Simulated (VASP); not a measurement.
Here is a VASP 6.6.1 calculation.

Contents of INCAR:

```
PREC = Accurate ; ENCUT = 600
EDIFF = 1E-6 ; ISMEAR = 0
SIGMA = 0.02 ; LREAL = F
LASPH = T ; NELM = 120
ALGO = Normal ; ISIF = 2
LWAVE = F ; LCHARG = T
GGA = PE ; LELF = T
LVHAR = T ; NBANDS = 56
GGA_COMPAT = F
```

Contents of KPOINTS:

```
regular mesh
0
Gamma
  4 6 6
```

POSCAR

```
HfO2
1.0
    5.3061560347      0.0000000000      0.0000000000
    0.0000000000      5.0135585893      0.0000000000
    0.0000000000      0.0000000000      5.0528656998
Hf O
4 8
Direct
    0.0314542611      0.2726308765      0.2414403500
    0.4685457389      0.2726308765      0.7414403500
    0.5314542611      0.7273691235      0.2414403500
    0.9685457389      0.7273691235      0.7414403500
    0.3849640620      0.0966120884      0.2414403500
    0.1150359380      0.0966120884      0.7414403500
    0.7500000000      0.4496002533      0.4914403500
    0.7500000000      0.4496002533      0.9914403500
    0.2500000000      0.5503997467      0.9914403500
    0.2500000000      0.5503997467      0.4914403500
    0.8849640620      0.9033879116      0.2414403500
    0.6150359380      0.9033879116      0.7414403500
```

Potentials or basis: VASP PAW PBE potentials, release 64 (Hf_pv, O).

Launch:

```sh
$ cat potpaw_PBE.64/Hf_pv/POTCAR potpaw_PBE.64/O/POTCAR > POTCAR
$ mpirun -np 1 vasp_std > vasp.out
```

Task: What does it give for the pressure?

Result: -3.4 GPa.

Task: What does it give for the band gap on the k mesh?

Result: 4.04 eV (least direct gap 4.18 eV).

Task: Estimate the largest force.

Result: 0.099 eV/Å.

Forces on the atoms (eV/Å):
```
Hf   0.036  0.021  0.000
Hf  -0.036  0.021  0.000
Hf   0.036 -0.021  0.000
Hf  -0.036 -0.021  0.000
O   -0.074 -0.067  0.000
O    0.074 -0.067  0.000
O    0.000  0.029  0.000
O    0.000  0.029  0.000
O    0.000 -0.029  0.000
O    0.000 -0.029  0.000
O   -0.074  0.067  0.000
O    0.074  0.067  0.000
```

Caveat: the cell stands under tension; spin-orbit coupling is left out, which moves the levels of the heavy elements. A k mesh can miss the band edges.

Cost: the PBE single point behind this (12 atoms in its input) needed 6 min on one MPI rank of virtual AMD Turin. The host was shared with other jobs, which can slow a run.
